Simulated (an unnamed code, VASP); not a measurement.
**Ge2N: VASP beside the unnamed code**

```
Ge N
1.0
     5.42390    0.00000    0.00000
     0.00000    5.42390    0.00000
     0.00000    0.00000    5.29940
Ge N
4 2
Cartesian
  2.7119 0.0000 2.2106
  2.7119 0.0000 4.8603
  0.0000 2.7119 0.4391
  0.0000 2.7119 3.0888
  0.0000 0.0000 0.0000
  2.7119 2.7119 2.6497
```

Alike in both runs: task relaxation of cell and atoms; functional PBE; k mesh 4 × 4 × 4; occupations gaussian, width 0.1 eV; no spin polarisation.

```csv
,VASP,unnamed code
version,VASP 6.6.1,unnamed code
potentials or method,"VASP PAW PBE potentials, release 64 (Ge_d, N), cutoff 600 eV","scalar-relativistic, plane waves, PAW"
valence electrons in the cell,66,66
```

|  | VASP | unnamed code | unnamed code less VASP |
| --- | --- | --- | --- |
| gap on the k mesh at the Fermi level, each at its own relaxed structure (eV) | none | none | - |
| relaxed volume (Å³/atom) | 16.09 | 16.08 | -0.015 |
| relaxed cell length with the largest relative difference (Å) | 5.471 | 5.469 | -0.0022 |

A gap of «none» marks a metal or a gap that the smearing closes.

Noted on VASP's run: the volume moved by over 15 %.

How long it took:

- unnamed code: 147 s of wall time on 1 thread of an Intel Xeon at 2.5 GHz (Skylake/Cascade Lake), started by `dft run input.yaml --threads 1 --pin off --max-ram 2560MiB --backend cpu --events-out ev --progress --plain --runs-dir out`.

Each run was timed once on a shared host, so it is rough. The unnamed code's time covers its whole relaxation, of 11 steps. The unnamed code was a development build.
